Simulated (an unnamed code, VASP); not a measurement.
**KMgF3 in VASP and in the unnamed code**

```
K Mg F
1.0
     3.77982    0.00000    0.00000
     0.00000    3.77982    0.00000
     0.00000    0.00000    3.77982
K Mg F
1 1 3
Direct
  0.50000 0.50000 0.50000
  0.00000 0.00000 0.00000
  0.50000 0.00000 0.00000
  0.00000 0.50000 0.00000
  0.00000 0.00000 0.50000
```

Alike in both runs: task single point; functional HSE06; k mesh 4 × 4 × 4; no spin polarisation.

|  | VASP | unnamed code |
| --- | --- | --- |
| version | VASP 6.6.1 | unnamed code |
| potentials or method | VASP PAW PBE potentials, release 64 (K_sv, Mg, F) | scalar-relativistic, plane waves, PAW |
| plane-wave cutoff (eV) | 520 | 560 |
| occupations | gaussian, width 0.01 eV | fixed |
| valence electrons in the cell | 32 | 40 |

```tsv
	VASP	unnamed code	unnamed code less VASP
gap on the k mesh at the Fermi level (eV)	10.94	10.98	+0.040
least direct gap on the mesh (eV)	11.24	11.28	+0.039
pressure (GPa)	18.9	18.7	-0.23
```

VASP's potentials hold 32 valence electrons a cell and the unnamed code's 40, so a difference there can come from the potentials and not from the codes. The unnamed code's warnings: stress exchange threshold loose, stress scf threshold loose.

Cost of the runs:

- unnamed code: 13 s of wall time on 2 threads of an Arm Neoverse V2, started by `dft run input.yaml --threads 2 --pin off --max-ram 6144MiB --backend cpu --events-out ev --progress --plain --runs-dir out`.

Each time is that of a single run on a host shared with other jobs, which can slow it. A run may also have computed things that aren't shown. The unnamed code was a development build. These times show the scale of the cost.
